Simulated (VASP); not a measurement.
# SnGeTe2 (R-3m) in VASP: further runs

Runs on SnGeTe2. Level: PBE. Tasks: single point.

Everything below comes from runs of VASP 6.6.1. Logs are shortened: lines on timing, memory, paths and dates and some standing lists are left out, and cuts for length are marked.

## (1) The cell of the first run

Symmetry: R-3m, No. 166, trigonal system. Conventional cell: a = 4.298 Å, b = 4.298 Å, c = 21.138 Å, α = 90.00°, β = 90.00°, γ = 120.00°. Ge (site symmetry -3m) has 6 Te at 2.97 Å within 3.9 Å. Sn (site symmetry -3m) has 6 Te at 3.12 Å within 4.1 Å. Within 3.9 Å of Te (site symmetry 3m) lie 3 Ge at 2.97 Å and 3 Sn at 3.12 Å.

## (2) Single point, PBE (volume changed by -6%)

INCAR

```
PREC     = Accurate       # precision mode
ENCUT    = 520            # plane-wave cutoff, eV
EDIFF    = 1E-6           # SCF threshold, eV
ISMEAR   = 0              # smearing method
SIGMA    = 0.01           # smearing width, eV
LREAL    = F              # projectors in reciprocal space
LASPH    = T              # aspherical terms in the spheres
NELM     = 80             # most SCF steps
ALGO     = Normal         # electronic algorithm
ISIF     = 2              # what is computed and relaxed
LWAVE    = F              # write WAVECAR
LCHARG   = F              # write CHGCAR
GGA      = PE             # functional
NBANDS   = 28             # bands
```

KPOINTS

```
Automatic mesh
0
Gamma
  6 6 6
```

POSCAR

```
SnGeTe2
1.0
    2.1487589592      1.2405865635      7.0458783802
   -2.1487589592      1.2405865635      7.0458783802
    0.0000000000     -2.4811731270      7.0458783802
Ge Sn Te
1 1 2
Direct
    1.0000000000      0.0000000000      0.0000000000
    0.5000000000      0.5000000000      0.5000000000
    0.2561335881      0.2561335881      0.2561335881
    0.7438664119      0.7438664119      0.7438664119
```

Potentials or basis: VASP PAW PBE potentials, release 64 (Ge_d, Sn_d, Te).

On the command line:

```
> cat potpaw_PBE.64/Ge_d/POTCAR potpaw_PBE.64/Sn_d/POTCAR potpaw_PBE.64/Te/POTCAR > POTCAR
> mpirun -np 1 vasp_std > vasp.out
```

OUTCAR:

```text
PREC = Accurate
   ENCUT = 520
   EDIFF = 1E-6
   ISMEAR = 0
   LREAL = F
   LASPH = T
   NELM = 80
   ISIF = 2
   GGA = PE

 ion  position               nearest neighbor table
   1  0.000  0.000  0.000-   4 2.97   3 2.97   4 2.97   4 2.97   3 2.97   3 2.97
   2  0.500  0.500  0.500-   3 3.12   4 3.12   3 3.12   3 3.12   4 3.12   4 3.12
   3  0.256  0.256  0.256-   1 2.97   1 2.97   1 2.97   2 3.12   2 3.12   2 3.12
   4  0.744  0.744  0.744-   1 2.97   1 2.97   1 2.97   2 3.12   2 3.12   2 3.12

  LATTYP: Found a trigonal (rhomboedric) cell.
 ALAT       =     7.4699814079
 COS(alpha) =     0.8345120581

  Lattice vectors:

 A1 = (   2.1487589592,   1.2405865635,   7.0458783802)
 A2 = (  -2.1487589592,   1.2405865635,   7.0458783802)
 A3 = (   0.0000000000,  -2.4811731270,   7.0458783802)

Analysis of symmetry for initial positions (statically):
=====================================================================
 Subroutine PRICEL returns:
 Original cell was already a primitive cell.

 Routine SETGRP: Setting up the symmetry group for a
 trigonal (rhombohedral) supercell.

 Subroutine GETGRP returns: Found 12 space group operations
 (whereof 12 operations were pure point group operations)
 out of a pool of 12 trial point group operations.

The static configuration has the point symmetry D_3d.

Analysis of symmetry for dynamics (positions and initial velocities):
=====================================================================
 Subroutine PRICEL returns:
 Original cell was already a primitive cell.

 Routine SETGRP: Setting up the symmetry group for a
 trigonal (rhombohedral) supercell.

 Subroutine GETGRP returns: Found 12 space group operations
 (whereof 12 operations were pure point group operations)
 out of a pool of 12 trial point group operations.

The dynamic configuration has the point symmetry D_3d.

 Subroutine INISYM returns: Found 12 space group operations
 (whereof 12 operations are pure point group operations),
 and found     1 'primitive' translations

----------------------------------------------------------------------------------------

                                     Primitive cell

  volume of cell :     112.6941

  direct lattice vectors                    reciprocal lattice vectors
     2.148758959  1.240586563  7.045878380     0.232692456  0.134345052  0.047308982
    -2.148758959  1.240586563  7.045878380    -0.232692456  0.134345052  0.047308982
     0.000000000 -2.481173127  7.045878380     0.000000000 -0.268690104  0.047308982

  length of vectors
     7.469981408  7.469981408  7.469981408     0.272823225  0.272823225  0.272823225

  position of ions in fractional coordinates (direct lattice)
     0.000000000  0.000000000  0.000000000
     0.500000000  0.500000000  0.500000000
     0.256133588  0.256133588  0.256133588
     0.743866412  0.743866412  0.743866412

  ion indices of the primitive-cell ions
   primitive index   ion index
                 1           1
                 2           2
                 3           3
                 4           4

----------------------------------------------------------------------------------------

 KPOINTS: Automatic mesh

Automatic generation of k-mesh.
 Grid dimensions read from file:
 generate k-points for:    6    6    6

 Generating k-lattice:

  Cartesian coordinates                     Fractional coordinates (reciprocal lattice)
     0.038782076  0.022390842  0.007884830     0.166666667 -0.000000000 -0.000000000
    -0.038782076  0.022390842  0.007884830    -0.000000000  0.166666667 -0.000000000
     0.000000000 -0.044781684  0.007884830    -0.000000000 -0.000000000  0.166666667

  Length of vectors
     0.045470537  0.045470537  0.045470537

  Shift w.r.t. Gamma in fractional coordinates (k-lattice)
     0.000000000  0.000000000  0.000000000

 Subroutine IBZKPT returns following result:
 ===========================================

 Found     32 irreducible k-points:

 Following reciprocal coordinates:
            Coordinates               Weight
  0.000000  0.000000  0.000000      1.000000
  0.166667 -0.000000  0.000000      6.000000
  0.333333 -0.000000  0.000000      6.000000
  0.500000 -0.000000  0.000000      3.000000
  0.166667  0.166667  0.000000      6.000000
  0.333333  0.166667  0.000000     12.000000
[... 16 lines left out ...]
  0.500000  0.500000  0.166667      6.000000
 -0.333333  0.500000  0.166667     12.000000
 [... further k-points ...]
   k-points           NKPTS =     32   k-points in BZ     NKDIM =     32   number of bands    NBANDS=     28
   number of dos      NEDOS =    301   number of ions     NIONS =      4
   total plane-waves  NPLWV = 175616
   dimension x,y,z NGX =    56 NGY =   56 NGZ =   56
   dimension x,y,z NGXF=   112 NGYF=  112 NGZF=  112
   ions per type =               1   1   2
   NGX,Y,Z   is equivalent  to a cutoff of  12.46, 12.46, 12.46 a.u.
   NGXF,Y,Z  is equivalent  to a cutoff of  24.93, 24.93, 24.93 a.u.
 SYSTEM =  unknown system
   PREC   = accura    normal or accurate (medium, high low for compatibility)
   ISTART =      0    job   : 0-new  1-cont  2-samecut
   ICHARG =      2    charge: 1-file 2-atom 10-const
   ISPIN  =      1    spin polarized calculation?
   LNONCOLLINEAR =      F non collinear calculations
   LSORBIT =      F    spin-orbit coupling
   LASPH  =      T    aspherical Exc in radial PAW
   ENCUT  =  520.0 eV  38.22 Ry    6.18 a.u.  13.89 13.89 13.89*2*pi/ulx,y,z
   NELM   =     80;   NELMIN=  2; NELMDL= -5     # of ELM steps
   EDIFF  = 0.1E-05   stopping-criterion for ELM
   LREAL  =      F    real-space projection
   EDIFFG = 0.1E-04   stopping-criterion for IOM
   NSW    =      0    number of steps for IOM
   IBRION =     -1    ionic relax: 0-MD 1-quasi-New 2-CG
   NFREE  =      0    steps in history (QN), initial steepest desc. (CG)
   ISIF   =      2    stress and relaxation
   ISYM   =      2    0-nonsym 1-usesym 2-fastsym
   POTIM  = 0.5000    time-step for ionic-motion
   TEBEG  =    0.0;   TEEND  =   0.0 temperature during run
   PSTRESS=    0.0 pullay stress
   NELECT =      40.0000    total number of electrons
   NUPDOWN=      -1.0000    fix difference up-down
   EMIN   =  10.00;   EMAX   =-10.00  energy-range for DOS
   EFERMI =   0.00;   METHOD = LEGACY
   ISMEAR =     0;   SIGMA  =   0.01  broadening in eV -4-tet -1-fermi 0-gaus
   EFERMI_NEDOS =   21; number of points for ismear=-14 and -15
   IALGO  =     38    algorithm
   IMIX   =      4    mixing-type and parameters
     AMIX     =   0.40;   BMIX     =  1.00
     AMIX_MAG =   1.60;   BMIX_MAG =  1.00
  volume/ion in A,a.u.               =      28.17       190.12
  Fermi-wavevector in a.u.,A,eV,Ry     =   1.159118  2.190416 18.280180  1.343555
  Thomas-Fermi vector in A             =   2.295714
   LORBIT       =      0    0 simple, 1 ext, 2 COOP (PROOUT), +10 PAW based schemes
   GGA     = PE    functional components
   LHFCALC =     F    Hartree Fock is set to
   AEXX    =    0.0000 exact exchange contribution
   IVDW    =     0    specifies the selected vdW correction
   LEPSILON=     F    determine dielectric tensor
   LRPA    =     F    only Hartree local field effects (RPA)
 non-spin polarized calculation
 Gauss-broadening in eV      SIGMA  =   0.01
  energy-cutoff  :      520.00
  volume of cell :      112.69
 maximum number of plane-waves:      3048
   NGX = 27   NGY = 27   NGZ = 27

 number of electron      39.9999998 magnetization

 Free energy of the ion-electron system (eV)
  ---------------------------------------------------
  ext. energy  EPLUGINS =         0.00000000
  ---------------------------------------------------
  free energy    TOTEN  =       -15.27673898 eV

  energy without entropy =      -15.27673898  energy(sigma->0) =      -15.27673898

 E-fermi :   7.0944     XC(G=0):  -9.7941

 val. band max:        7.0268557107   @ k =   0.0000   0.0000   0.0000
 cond. band min:       7.1477973988   @ k =   0.5000   0.5000   0.0000
 fundamental gap:      0.1209416881
 Fermi energy:         7.0943552693

 k-point     1 :       0.0000    0.0000    0.0000
  band No.  band energies     occupation
      1     -18.1181      2.00000
      2     -18.1181      2.00000
      3     -18.1100      2.00000
      4     -18.1100      2.00000
      5     -18.1078      2.00000
      6     -14.8704      2.00000
[... 20 lines left out ...]
     27      11.9163      0.00000
     28      11.9523      0.00000

 k-point     2 :       0.1667   -0.0000    0.0000
  band No.  band energies     occupation
      1     -18.1186      2.00000
      2     -18.1176      2.00000
      3     -18.1102      2.00000
      4     -18.1099      2.00000
      5     -18.1075      2.00000
      6     -14.8725      2.00000
[... 20 lines left out ...]
     27      11.3107      0.00000
     28      12.8353      0.00000

 k-point     3 :       0.3333   -0.0000    0.0000
  band No.  band energies     occupation
      1     -18.1196      2.00000
      2     -18.1168      2.00000
      3     -18.1106      2.00000
      4     -18.1096      2.00000
      5     -18.1068      2.00000
      6     -14.8775      2.00000
[... 20 lines left out ...]
     27      12.3494      0.00000
     28      12.6123      0.00000

 k-point     4 :       0.5000   -0.0000    0.0000
  band No.  band energies     occupation
      1     -18.1202      2.00000
      2     -18.1165      2.00000
      3     -18.1109      2.00000
      4     -18.1094      2.00000
      5     -18.1064      2.00000
      6     -14.8803      2.00000
[... 578 lines left out ...]
     27      13.1166      0.00000
     28      13.3321      0.00000

 k-point    23 :       0.5000    0.5000    0.1667
  band No.  band energies     occupation
      1     -18.1196      2.00000
      2     -18.1168      2.00000
      3     -18.1106      2.00000
      4     -18.1096      2.00000
      5     -18.1068      2.00000
      6     -14.8775      2.00000
[... 20 lines left out ...]
     27      11.9249      0.00000
     28      13.4432      0.00000

 k-point    24 :      -0.3333    0.5000    0.1667
  band No.  band energies     occupation
      1     -18.1195      2.00000
      2     -18.1171      2.00000
      3     -18.1106      2.00000
      4     -18.1096      2.00000
      5     -18.1064      2.00000
      6     -14.8771      2.00000
[... 20 lines left out ...]
     27      12.3608      0.00000
     28      13.1419      0.00000

 [... further k-points ...]
[... 5 lines left out ...]
  --------------------------------------------------------------------------------------
  -------------------------------------------------------------------------------------
  Total        2.2077571      2.2077571      2.2304562     -0.0000000      0.0000000      0.0000000
  in kB       31.3877876     31.3877876     31.7105015     -0.0000000      0.0000000      0.0000000
  external PRESSURE =      31.4953589 kB  Pullay stress =       0.0000000 kB

 VOLUME and BASIS-vectors are now :
 -----------------------------------------------------------------------------
  energy-cutoff  :      520.00
  volume of cell :      112.69
      direct lattice vectors                 reciprocal lattice vectors
     2.148758959  1.240586563  7.045878380     0.232692456  0.134345052  0.047308982
    -2.148758959  1.240586563  7.045878380    -0.232692456  0.134345052  0.047308982
     0.000000000 -2.481173127  7.045878380     0.000000000 -0.268690104  0.047308982

 POSITION                                       TOTAL-FORCE (eV/Angst)
 -----------------------------------------------------------------------------------
      0.00000      0.00000      0.00000        -0.000000     -0.000000     -0.000000
      0.00000      0.00000     10.56882         0.000000     -0.000000     -0.000000
      0.00000      0.00000      5.41406        -0.000000     -0.000000      0.014396
      0.00000      0.00000     15.72358        -0.000000      0.000000     -0.014396
 -----------------------------------------------------------------------------------
    total drift:                               -0.000000     -0.000000      0.000000

  FREE ENERGIE OF THE ION-ELECTRON SYSTEM (eV)
  ---------------------------------------------------
  free  energy   TOTEN  =       -15.2767389792 eV

  energy  without entropy=      -15.2767389792  energy(sigma->0) =      -15.27673898
```

Wall time 2.4 min (1 thread of Intel Xeon Platinum 8559C (Emerald Rapids), shared host); peak memory 0.49 GiB.

Results:

| Property | Result |
| --- | --- |
| Free energy | -15.2767 eV |
| Pressure | 3.1 GPa |
| Largest force | 0.014 eV/Å |
| Band gap on the k mesh | 0.12 eV, indirect (least direct gap 0.16 eV) |

Forces on the atoms (eV/Å):
```
Ge   0.000  0.000  0.000
Sn   0.000  0.000  0.000
Te   0.000  0.000  0.014
Te   0.000  0.000 -0.014
```

Levels at points of the mesh, in eV from the valence-band top:
```csv
k point,band 17,band 18,band 19,band 20,band 21,band 22,band 23,band 24
"(0.00, 0.00, 0.00)",-2.10,-1.72,-1.72,0.00,0.16,0.25,0.25,3.46
"(0.50, 0.00, 0.00)",-3.42,-2.91,-2.81,-2.43,2.73,2.76,2.90,2.95
"(0.50, 0.50, 0.00)",-3.89,-1.71,-1.69,-0.05,0.12,0.20,0.23,2.21
"(0.50, 0.50, 0.50)",-1.94,-1.94,-1.43,-0.44,1.35,1.35,1.65,1.79
```

Caveat: spin-orbit coupling is left out, which moves the levels of the heavy elements.

(Continued in part 2 of 3.)
